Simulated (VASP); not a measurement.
PtSe2 (Sudovikovite):

```
CELL_PARAMETERS angstrom
3.75410 0.00000 0.00000
-1.87705 3.25114 0.00000
0.00000 0.00000 5.27286
ATOMIC_POSITIONS crystal
Pt 0.00000 0.00000 0.00000
Se 0.33333 0.66667 0.24737
Se 0.66667 0.33333 0.75263
```

This cell differs from its parent crystal: volume scaled by 1.020.

| Item | Value |
| --- | --- |
| Program | VASP 6.6.1 |
| Task | relaxation of shape and atoms at fixed volume |
| Functional | r2SCAN |
| Dispersion | D3(BJ) |
| Potentials or basis | VASP PAW PBE potentials, release 64 (Pt, Se) |
| Cutoff | 600 eV |
| k mesh | 10 × 10 × 8 |
| Occupations | gaussian, width 0.05 eV |
| Spin | no spin polarisation |

At the start: pressure -2.3 GPa; volume 21.45 Å³/atom.

Where does the relaxation end?

Over 6 steps the energy falls by 2.4 meV/atom; space group P-3m1 (No. 164, to 0.05 Å).

Step by step:
```
step  energy change (eV)  largest force (eV/Å)  pressure (GPa)  volume (Å³)
   1              0.0000                0.2155           -2.32        64.36
   2             -0.0044                0.1052           -1.59        64.36
   3             -0.0064                0.0214           -0.76        64.36
   4             -0.0064                0.0401           -0.64        64.36
   5             -0.0071                0.0183           -0.50        64.36
   6             -0.0073                0.0028           -0.41        64.36
```

Final structure:
```
Pt Se
1.0
     3.72751    0.00000    0.00000
    -1.86376    3.22812    0.00000
     0.00000    0.00000    5.34834
Pt Se
1 2
Direct
  0.00000 0.00000 0.00000
  0.33333 0.66667 0.24308
  0.66667 0.33333 0.75692
```

Caveat: the cell differs from its parent crystal (volume scaled by 1.020); the PAW data sets were made with another functional, which shifts forces and pressure a little; pairwise dispersion overbinds metals, which lowers pressure and volume.

Timing: the r2SCAN+D3(BJ) cell relaxation behind this (3 atoms in its input) took 20 min of wall time on one MPI rank of Intel Xeon 6975P-C. The command was `mpirun -np 1 vasp_std > vasp.out`. The host was shared with other jobs.
